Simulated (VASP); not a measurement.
Runs of VASP 6.6.1 on Mn. The structure is that of space group Im-3m (No. 229), or close to it. The cells are those of the table. 

```csv
level,cell,k mesh,smearing,gap on the mesh (eV),pressure (GPa)
PBE,"a = 2.395 Å, angles 109.5°, 1 atom",28 × 28 × 28,fermi-dirac 0.0612256 eV,none,(b)
r2SCAN,"a = 2.395 Å, angles 109.5°, 1 atom",17 × 17 × 17,fermi-dirac 0.1 eV,none,-1.3
PBE,"a = 2.378 Å, angles 109.5°, 1 atom",28 × 28 × 28,fermi-dirac 0.0612256 eV,none,12.2
r2SCAN,"a = 2.443 Å, angles 109.5°, 1 atom",17 × 17 × 17,fermi-dirac 0.1 eV,none,(c)
r2SCAN,"a = 2.419 Å, angles 109.5°, 1 atom",17 × 17 × 17,fermi-dirac 0.1 eV,none,-9.7
PBE,"a = 2.411 Å, angles 109.5°, 1 atom",19 × 19 × 19,fermi-dirac 0.0612256 eV,none,-0.2
r2SCAN,"a = 2.345 Å, angles 109.5°, 1 atom",17 × 17 × 17,fermi-dirac 0.1 eV,none,(a)
PBE,"a = 2.427 Å, angles 109.5°, 1 atom",19 × 19 × 19,fermi-dirac 0.0612256 eV,none,-5.4
PBE,"a = 2.443 Å, angles 109.5°, 1 atom",19 × 19 × 19,fermi-dirac 0.0612256 eV,none,-10.1
```

Alike in all rows: task single point; potentials or basis VASP PAW PBE potentials, release 64 (Mn_pv); no spin polarisation; cutoff (eV) 520.

Fill in the values left out.

(a) 20.2; (b) 5.6; (c) -16.9.

Caveats: the run has no spin polarisation; the PAW data sets were made with another functional, which shifts forces and pressure a little (some runs).

A gap of «none» marks levels without a gap at the run's occupations.

Wall-clock times: PBE single point (5 runs), 16 to 28 s each; r2SCAN single point (4 runs), 34 to 61 s each. They ran on one MPI rank of Intel Xeon 6975P-C (Granite Rapids). Launch command: `mpirun -np 1 vasp_std > vasp.out`. The times give a sense of scale, and aren't a controlled comparison. The hosts were shared, so the times are rough.
